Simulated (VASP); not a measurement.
A run of VASP 6.6.1:

INCAR

```
SYSTEM = RaSi2
ALGO     = Normal         ! electronic algorithm
EDIFF    = 1E-6           ! SCF threshold, eV
ENCUT    = 500            ! plane-wave cutoff, eV
GGA      = PS             ! functional
GGA_COMPAT= .FALSE.      
ISIF     = 2              ! what is computed and relaxed
ISMEAR   = 0              ! smearing method
LASPH    = .TRUE.         ! aspherical terms in the spheres
LCHARG   = .TRUE.         ! write CHGCAR
LELF     = .TRUE.         ! ELF
LREAL    = .FALSE.        ! projectors in reciprocal space
LVHAR    = .TRUE.       
LWAVE    = .FALSE.        ! write WAVECAR
NBANDS   = 16             ! bands
NELM     = 120            ! most SCF steps
PREC     = Accurate       ! precision mode
SIGMA    = 0.05           ! smearing width, eV
```

Contents of KPOINTS:

```
k-points
0
G
  8 8 8
  0 0 0
```

POSCAR

```
RaSi2
1.0
    0.0000000000      3.6759925536      3.6759925536
    3.6759925536      0.0000000000      3.6759925536
    3.6759925536      3.6759925536      0.0000000000
Ra Si
1 2
Direct
    0.0000000000      0.0000000000      0.0000000000
    0.2500000000      0.2500000000      0.2500000000
    0.7500000000      0.7500000000      0.7500000000
```

Potentials or basis: VASP PAW PBE potentials, release 64 (Ra_sv, Si).

Launch:

```console
$ cat potpaw_PBE.64/Ra_sv/POTCAR potpaw_PBE.64/Si/POTCAR > POTCAR
$ mpirun -np 1 vasp_std > vasp.out
```

Hardware: 1 thread of Intel Xeon 8259CL, with other jobs on the host.

How long does it take, and how much memory?

It took 87 s on 1 thread of Intel Xeon 8259CL (shared host), peak memory 0.27 GiB. Counts: scf iterations 12, k points 29.
